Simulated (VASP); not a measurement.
A run of VASP 6.6.1 is set up as follows.

Contents of INCAR:

```
PREC = Accurate
ENCUT = 500
EDIFF = 1E-6
ISMEAR = 0
SIGMA = 0.01
LREAL = False
LASPH = True
NELM = 120
ALGO = Normal
ISIF = 2
LWAVE = False
LCHARG = False
GGA = PE
NBANDS = 30
GGA_COMPAT = False
```

The input KPOINTS:

```
regular mesh
0
Gamma
  4 4 4
```

POSCAR

```
CsPbCl3
1.0
    5.6050000000      0.0000000000      0.0000000000
    0.0000000000      5.6050000000      0.0000000000
    0.0000000000      0.0000000000      5.6050000000
Cs Pb Cl
1 1 3
Direct
    0.0000000000      0.0000000000      0.0000000000
    0.5000000000      0.5000000000      0.5000000000
    0.5000000000      0.5000000000      0.0000000000
    0.0000000000      0.5000000000      0.5000000000
    0.5000000000      0.0000000000      0.5000000000
```

Potentials or basis: VASP PAW PBE potentials, release 64 (Cs_sv, Pb_d, Cl).

The run is started by

```bash
$ cat potpaw_PBE.64/Cs_sv/POTCAR potpaw_PBE.64/Pb_d/POTCAR potpaw_PBE.64/Cl/POTCAR > POTCAR
$ mpirun -np 1 vasp_std > vasp.out
```

(1) Estimate the band gap on the k mesh.

(2) Predict the pressure.

Answers

(1) 1.94 eV.

(2) 1.8 GPa.

Caveat: spin-orbit coupling is left out, which moves the levels of the heavy elements.

The PBE single point behind this (5 atoms in its input) needed 42 s of wall time on one MPI rank of Intel Xeon 8481C. The host was shared with other jobs.
